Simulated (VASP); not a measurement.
# ZrS2 in VASP: a series of runs

Runs on ZrS2. Level: PBE+D3(BJ). Tasks: single point.

Everything below comes from runs of VASP 6.6.1. Logs are shortened: lines on timing, memory, paths and dates and some standing lists are left out, and cuts for length are marked.

## 1. The cell of the first run

The cell holds a slab with vacuum, 3 atoms: a = 3.649 Å, b = 3.649 Å, c = 32.000 Å, α = 90.00°, β = 90.00°, γ = 120.00°.

## 2. Single point, PBE+D3(BJ)

The input, INCAR:

```
PREC = Accurate ; ENCUT = 400
EDIFF = 1E-6 ; ISMEAR = 0
SIGMA = 0.02 ; LREAL = F
LASPH = T ; NELM = 120
ALGO = Normal ; ISIF = 2
LWAVE = F ; LCHARG = F
LDIPOL = T ; IDIPOL = 3
DIPOL = 0.5 0.5 0.500 ; GGA = PE
IVDW = 12 ; NBANDS = 19
GGA_COMPAT = F ; NELMDL = -8
```

The input, KPOINTS:

```
Automatic mesh
0
Gamma
  9 9 1
```

The input, POSCAR:

```
ZrS2
1.0
    3.6490000000      0.0000000000      0.0000000000
   -1.8245000000      3.1601266984      0.0000000000
    0.0000000000      0.0000000000     32.0000000000
Zr S
1 2
Direct
    0.0000000000      0.0000000000      0.5000000000
    0.3333333333      0.6666666667      0.5465781250
    0.6666666667      0.3333333333      0.4534218750
```

Potentials or basis: VASP PAW PBE potentials, release 64 (Zr_sv, S).

The run is started by

```
$ cat potpaw_PBE.64/Zr_sv/POTCAR potpaw_PBE.64/S/POTCAR > POTCAR
$ mpirun -np 1 vasp_std > vasp.out
```

OUTCAR:

```text
PREC = Accurate
   ENCUT = 400
   EDIFF = 1E-6
   ISMEAR = 0
   LREAL = F
   LASPH = T
   NELM = 120
   ISIF = 2
   GGA = PE
   IVDW = 12
   NELMDL = -8
 IVDW          = 12

 ion  position               nearest neighbor table
   1  0.000  0.000  0.500-   2 2.58   3 2.58   2 2.58   3 2.58   3 2.58   2 2.58
   2  0.333  0.667  0.547-   1 2.58   1 2.58   1 2.58
   3  0.667  0.333  0.453-   1 2.58   1 2.58   1 2.58

  LATTYP: Found a hexagonal cell.
 ALAT       =     3.6490000000
 C/A-ratio  =     8.7695258975

  Lattice vectors:

 A1 = (   3.6490000000,   0.0000000000,   0.0000000000)
 A2 = (  -1.8245000000,   3.1601266984,   0.0000000000)
 A3 = (   0.0000000000,   0.0000000000,  32.0000000000)

Analysis of symmetry for initial positions (statically):
=====================================================================
 Subroutine PRICEL returns:
 Original cell was already a primitive cell.

 Routine SETGRP: Setting up the symmetry group for a
 hexagonal supercell.

 Subroutine GETGRP returns: Found 12 space group operations
 (whereof 12 operations were pure point group operations)
 out of a pool of 24 trial point group operations.

The static configuration has the point symmetry D_3d.

Analysis of symmetry for dynamics (positions and initial velocities):
=====================================================================
 Subroutine PRICEL returns:
 Original cell was already a primitive cell.

 Routine SETGRP: Setting up the symmetry group for a
 hexagonal supercell.

 Subroutine GETGRP returns: Found 12 space group operations
 (whereof 12 operations were pure point group operations)
 out of a pool of 24 trial point group operations.

The dynamic configuration has the point symmetry D_3d.

 Subroutine INISYM returns: Found 12 space group operations
 (whereof 12 operations are pure point group operations),
 and found     1 'primitive' translations

----------------------------------------------------------------------------------------

                                     Primitive cell

  volume of cell :     369.0017

  direct lattice vectors                    reciprocal lattice vectors
     3.649000000  0.000000000  0.000000000     0.274047684  0.158221504  0.000000000
    -1.824500000  3.160126698  0.000000000     0.000000000  0.316443009  0.000000000
     0.000000000  0.000000000 32.000000000     0.000000000  0.000000000  0.031250000

  length of vectors
     3.649000000  3.649000000 32.000000000     0.316443009  0.316443009  0.031250000

  position of ions in fractional coordinates (direct lattice)
     0.000000000  0.000000000  0.500000000
     0.333333333  0.666666667  0.546578125
     0.666666667  0.333333333  0.453421875

  ion indices of the primitive-cell ions
   primitive index   ion index
                 1           1
                 2           2
                 3           3

----------------------------------------------------------------------------------------

 KPOINTS: Automatic mesh

Automatic generation of k-mesh.
 Grid dimensions read from file:
 generate k-points for:    9    9    1

 Generating k-lattice:

  Cartesian coordinates                     Fractional coordinates (reciprocal lattice)
     0.030449743  0.017580167  0.000000000     0.111111111  0.000000000  0.000000000
     0.000000000  0.035160334  0.000000000     0.000000000  0.111111111  0.000000000
     0.000000000  0.000000000  0.031250000     0.000000000  0.000000000  1.000000000

  Length of vectors
     0.035160334  0.035160334  0.031250000

  Shift w.r.t. Gamma in fractional coordinates (k-lattice)
     0.000000000  0.000000000  0.000000000

 Subroutine IBZKPT returns following result:
 ===========================================

 Found     12 irreducible k-points:

 Following reciprocal coordinates:
            Coordinates               Weight
  0.000000  0.000000  0.000000      1.000000
  0.111111 -0.000000  0.000000      6.000000
  0.222222 -0.000000  0.000000      6.000000
  0.333333 -0.000000  0.000000      6.000000
  0.444444 -0.000000  0.000000      6.000000
  0.111111  0.111111  0.000000      6.000000
  0.222222  0.111111  0.000000     12.000000
  0.333333  0.111111  0.000000     12.000000
  0.444444  0.111111  0.000000      6.000000
  0.222222  0.222222  0.000000      6.000000
  0.333333  0.222222  0.000000     12.000000
  0.333333  0.333333  0.000000      2.000000
   k-points           NKPTS =     12   k-points in BZ     NKDIM =     12   number of bands    NBANDS=     19
   number of dos      NEDOS =    301   number of ions     NIONS =      3
   total plane-waves  NPLWV = 120960
   dimension x,y,z NGX =    24 NGY =   24 NGZ =  210
   dimension x,y,z NGXF=    48 NGYF=   48 NGZF=  420
   ions per type =               1   2
   NGX,Y,Z   is equivalent  to a cutoff of  10.93, 10.93, 10.91 a.u.
   NGXF,Y,Z  is equivalent  to a cutoff of  21.87, 21.87, 21.82 a.u.
 SYSTEM =  unknown system
   PREC   = accura    normal or accurate (medium, high low for compatibility)
   ISTART =      0    job   : 0-new  1-cont  2-samecut
   ICHARG =      2    charge: 1-file 2-atom 10-const
   ISPIN  =      1    spin polarized calculation?
   LNONCOLLINEAR =      F non collinear calculations
   LSORBIT =      F    spin-orbit coupling
   LASPH  =      T    aspherical Exc in radial PAW
   ENCUT  =  400.0 eV  29.40 Ry    5.42 a.u.   5.95  5.95 52.18*2*pi/ulx,y,z
   NELM   =    120;   NELMIN=  2; NELMDL= -8     # of ELM steps
   EDIFF  = 0.1E-05   stopping-criterion for ELM
   LREAL  =      F    real-space projection
   EDIFFG = 0.1E-04   stopping-criterion for IOM
   NSW    =      0    number of steps for IOM
   IBRION =     -1    ionic relax: 0-MD 1-quasi-New 2-CG
   NFREE  =      0    steps in history (QN), initial steepest desc. (CG)
   ISIF   =      2    stress and relaxation
   ISYM   =      2    0-nonsym 1-usesym 2-fastsym
   POTIM  = 0.5000    time-step for ionic-motion
   TEBEG  =    0.0;   TEEND  =   0.0 temperature during run
   PSTRESS=    0.0 pullay stress
   NELECT =      24.0000    total number of electrons
   NUPDOWN=      -1.0000    fix difference up-down
   EMIN   =  10.00;   EMAX   =-10.00  energy-range for DOS
   EFERMI =   0.00;   METHOD = LEGACY
   ISMEAR =     0;   SIGMA  =   0.02  broadening in eV -4-tet -1-fermi 0-gaus
   EFERMI_NEDOS =   21; number of points for ismear=-14 and -15
   IALGO  =     38    algorithm
   IMIX   =      4    mixing-type and parameters
     AMIX     =   0.40;   BMIX     =  1.00
     AMIX_MAG =   1.60;   BMIX_MAG =  1.00
  volume/ion in A,a.u.               =     123.00       830.05
  Fermi-wavevector in a.u.,A,eV,Ry     =   0.658369  1.244136  5.897435  0.433449
  Thomas-Fermi vector in A             =   1.730169
   LORBIT       =      0    0 simple, 1 ext, 2 COOP (PROOUT), +10 PAW based schemes
   GGA     = PE    functional components
   LHFCALC =     F    Hartree Fock is set to
   AEXX    =    0.0000 exact exchange contribution
   IVDW    =    12    specifies the selected vdW correction
   LEPSILON=     F    determine dielectric tensor
   LRPA    =     F    only Hartree local field effects (RPA)
 non-spin polarized calculation
 Gauss-broadening in eV      SIGMA  =   0.02
  energy-cutoff  :      400.00
  volume of cell :      369.00
 maximum number of plane-waves:      6768
 NGX is ok and might be reduce to    24
   NGX = 11   NGY = 11   NGZ =105

 number of electron      24.0000003 magnetization

 dipolmoment           0.000000      0.000000     -0.000000 electrons x Angstroem

 Free energy of the ion-electron system (eV)
  ---------------------------------------------------
  ext. energy  EPLUGINS =         0.00000000
  ---------------------------------------------------
  free energy    TOTEN  =       -21.41962292 eV

  energy without entropy =      -21.41962292  energy(sigma->0) =      -21.41962292

 E-fermi :  -4.2208     XC(G=0):  -2.0991

 val. band max:       -4.3562881558   @ k =   0.0000   0.0000   0.0000
 cond. band min:      -3.3284464474   @ k =   0.4444  -0.0000   0.0000
 fundamental gap:      1.0278417083
 Fermi energy:        -4.2207643112

 k-point     1 :       0.0000    0.0000    0.0000
  band No.  band energies     occupation
      1     -53.2984      2.00000
      2     -31.3481      2.00000
      3     -31.1965      2.00000
      4     -31.1965      2.00000
      5     -16.7531      2.00000
      6     -15.6804      2.00000
[... 11 lines left out ...]
     18       1.1235      0.00000
     19       1.6435      0.00000

 k-point     2 :       0.1111   -0.0000    0.0000
  band No.  band energies     occupation
      1     -53.2961      2.00000
      2     -31.3412      2.00000
      3     -31.2283      2.00000
      4     -31.2034      2.00000
      5     -16.6305      2.00000
      6     -15.6918      2.00000
[... 11 lines left out ...]
     18       1.4854      0.00000
     19       1.8808      0.00000

 k-point     3 :       0.2222   -0.0000    0.0000
  band No.  band energies     occupation
      1     -53.2902      2.00000
      2     -31.3249      2.00000
      3     -31.3068      2.00000
      4     -31.2207      2.00000
      5     -16.3128      2.00000
      6     -15.7135      2.00000
[... 11 lines left out ...]
     18       2.2099      0.00000
     19       2.4737      0.00000

 k-point     4 :       0.3333   -0.0000    0.0000
  band No.  band energies     occupation
      1     -53.2836      2.00000
      2     -31.3972      2.00000
      3     -31.3032      2.00000
      4     -31.2404      2.00000
      5     -15.9965      2.00000
      6     -15.6586      2.00000
[... 143 lines left out ...]
     18       3.4607      0.00000
     19       3.5465      0.00000

 k-point    11 :       0.3333    0.2222    0.0000
  band No.  band energies     occupation
      1     -53.2773      2.00000
      2     -31.4196      2.00000
      3     -31.3198      2.00000
      4     -31.2848      2.00000
      5     -15.7332      2.00000
      6     -15.5442      2.00000
[... 11 lines left out ...]
     18       3.5136      0.00000
     19       3.8465      0.00000

 k-point    12 :       0.3333    0.3333    0.0000
  band No.  band energies     occupation
      1     -53.2761      2.00000
      2     -31.3791      2.00000
      3     -31.3791      2.00000
      4     -31.2817      2.00000
      5     -15.6038      2.00000
      6     -15.6038      2.00000
[... 11 lines left out ...]
     18       4.0915      0.00000
     19       4.7416      0.00000

------------------------ aborting loop because EDIFF is reached ----------------------------------------

 vacuum level on the upper side and lower side of the slab       (xc-potential included)        -0.006        -0.006

 Edisp (eV)   -0.73170

 E8    (eV) :    -0.3321

  FORCE on cell =-STRESS in cart. coord.  units (eV):
  Direction    XX          YY          ZZ          XY          YZ          ZX
  --------------------------------------------------------------------------------------
  -------------------------------------------------------------------------------------
  Total      -0.63171    -0.63171    -1.08895     0.00000    -0.00000    -0.00000
  in kB      -2.74285    -2.74285    -4.72815     0.00000    -0.00000    -0.00000
  external pressure =       -3.40 kB  Pullay stress =        0.00 kB

 VOLUME and BASIS-vectors are now :
 -----------------------------------------------------------------------------
  energy-cutoff  :      400.00
  volume of cell :      369.00
      direct lattice vectors                 reciprocal lattice vectors
     3.649000000  0.000000000  0.000000000     0.274047684  0.158221504  0.000000000
    -1.824500000  3.160126698  0.000000000     0.000000000  0.316443009  0.000000000
     0.000000000  0.000000000 32.000000000     0.000000000  0.000000000  0.031250000

 POSITION                                       TOTAL-FORCE (eV/Angst)
 -----------------------------------------------------------------------------------
      0.00000      0.00000     16.00000        -0.000000     -0.000000      0.000000
     -0.00000      2.10675     17.49050        -0.000000      0.000000     -0.350359
      1.82450      1.05338     14.50950         0.000000     -0.000000      0.350359
 -----------------------------------------------------------------------------------
    total drift:                               -0.000000     -0.000000      0.000000

  FREE ENERGIE OF THE ION-ELECTRON SYSTEM (eV)
  ---------------------------------------------------
  free  energy   TOTEN  =       -22.1513221789 eV

  energy  without entropy=      -22.1513221789  energy(sigma->0) =      -22.15132218

 vacuum level on the upper side and lower side of the slab         2.012         2.012
```

Run time: 78 s. Hardware: 1 thread of Intel Xeon 8481C, shared host; peak memory 0.36 GiB.

What came out:

* Free energy: -22.1513 eV
* Largest force: 0.350 eV/Å
* Band gap on the k mesh: 1.03 eV (least direct gap 1.67 eV)
* Dispersion energy per atom: -0.244 eV

Forces in eV/Å, atoms in the order of the input:
```
Zr   0.000  0.000  0.000
S    0.000  0.000 -0.350
S    0.000  0.000  0.350
```

## 3. Single point, PBE+D3(BJ)

This run uses another cell than the first one.

The input, INCAR:

```
SYSTEM = ZrS2
ALGO     = Normal         ! electronic algorithm
DIPOL    = 0.5 0.5 0.500
EDIFF    = 1E-6           ! SCF threshold, eV
ENCUT    = 400            ! plane-wave cutoff, eV
GGA      = PE             ! functional
GGA_COMPAT= .False.      
IDIPOL   = 3            
ISIF     = 2              ! what is computed and relaxed
ISMEAR   = 0              ! smearing method
IVDW     = 12             ! dispersion correction
LASPH    = .True.         ! aspherical terms in the spheres
LCHARG   = .False.        ! write CHGCAR
LDIPOL   = .True.       
LREAL    = .False.        ! projectors in reciprocal space
LWAVE    = .False.        ! write WAVECAR
NBANDS   = 19             ! bands
NELM     = 120            ! most SCF steps
NELMDL   = -8           
PREC     = Accurate       ! precision mode
SIGMA    = 0.02           ! smearing width, eV
```

The input, KPOINTS:

```
k-points
0
Gamma
  9 9 1
  0 0 0
```

The input, POSCAR:

```
ZrS2
1.0
    3.7710000000      0.0000000000      0.0000000000
   -1.8855000000      3.2657817977      0.0000000000
    0.0000000000      0.0000000000     32.0000000000
Zr S
1 2
Direct
    0.0000000000      0.0000000000      0.5000000000
    0.3333333333      0.6666666667      0.5485468750
    0.6666666667      0.3333333333      0.4514531250
```

Potentials or basis: VASP PAW PBE potentials, release 64 (Zr_sv, S).

The run is started by

```
$ cat potpaw_PBE.64/Zr_sv/POTCAR potpaw_PBE.64/S/POTCAR > POTCAR
$ mpirun -np 1 vasp_std > vasp.out
```

It took 4 min on 1 thread of Intel Xeon (Emerald Rapids), shared host; peak memory 0.41 GiB.

It converged, with:

```
Free energy                : -21.8665 eV
Largest force              : 1.442 eV/Å
Band gap on the k mesh     : 1.04 eV (least direct gap 1.62 eV)
Dispersion energy per atom : -0.224 eV
```

Forces on the atoms (eV/Å):
```
Zr   0.000  0.000  0.000
S    0.000  0.000 -1.442
S    0.000  0.000  1.442
```

Levels at points of the mesh, in eV from the valence-band top:
| k point | band 10 | band 11 | band 12 | band 13 | band 14 | band 15 |
| --- | --- | --- | --- | --- | --- | --- |
| (0.00, 0.00, 0.00) | -0.77 | 0.00 | 0.00 | 1.62 | 1.62 | 2.22 |

(Continued in part 2 of 3.)
